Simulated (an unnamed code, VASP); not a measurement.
## One calculation of CaF2, two programs

Contents of INCAR:

```
SYSTEM = CaF2
  PREC = Accurate
  ENCUT = 600
  EDIFF = 1E-6
  ISMEAR = 0
  SIGMA = 0.01
  LREAL = .False.
  LASPH = .True.
  NELM = 120
  ALGO = Normal
  ISIF = 2
  LWAVE = .False.
  LCHARG = .True.
  GGA = PS
  LELF = .True.
  LVHAR = .True.
  NBANDS = 19
  GGA_COMPAT = .False.
```

Contents of KPOINTS:

```
regular mesh
0
Gamma
  5 5 5
  0 0 0
```

POSCAR

```
CaF2
1.0
    0.0000000000      2.7310000000      2.7310000000
    2.7310000000      0.0000000000      2.7310000000
    2.7310000000      2.7310000000      0.0000000000
Ca F
1 2
Direct
    0.0000000000      0.0000000000      0.0000000000
    0.2500000000      0.2500000000      0.2500000000
    0.7481691688      0.7518308312      0.7481691688
```

Input for the unnamed code:

```yaml
crystal:
  lattice:
    - [0.0, 2.731, 2.731]
    - [2.731, 0.0, 2.731]
    - [2.731, 2.731, 0.0]
  atoms:
    - { symbol: Ca, position: [0.0, 0.0, 0.0] }
    - { symbol: F, position: [0.25, 0.25, 0.25] }
    - { symbol: F, position: [0.7481691688026364, 0.7518308311973636, 0.7481691688026364] }
basis:
  ecutwfc: 421.77648681281397
kpoints:
  mp_grid:
    grid: [5, 5, 5]
hamiltonian:
  xc: pbesol
scf:
  occupations:
    method: fixed
output:
  forces: true
```

Alike in both runs: task single point; functional PBEsol; k mesh 5 × 5 × 5; no spin polarisation.

|  | VASP | unnamed code |
| --- | --- | --- |
| version | VASP 6.6.1 | unnamed code |
| potentials or method | VASP PAW PBE potentials, release 64 (Ca_sv, F), cutoff 600 eV | plane waves, PAW |
| occupations | gaussian, width 0.01 eV | fixed |
| valence electrons in the cell | 24 | 24 |

The unnamed code gave:

| Quantity | Value |
| --- | --- |
| rms of the force components (eV/Å) | 0.017 |

Q: Which values does VASP return?

A: rms of the force components (eV/Å): 0.018.

VASP's potentials were made for PBE, not for PBEsol. Atom by atom the forces differ by 0.001 eV/Å (rms over components).
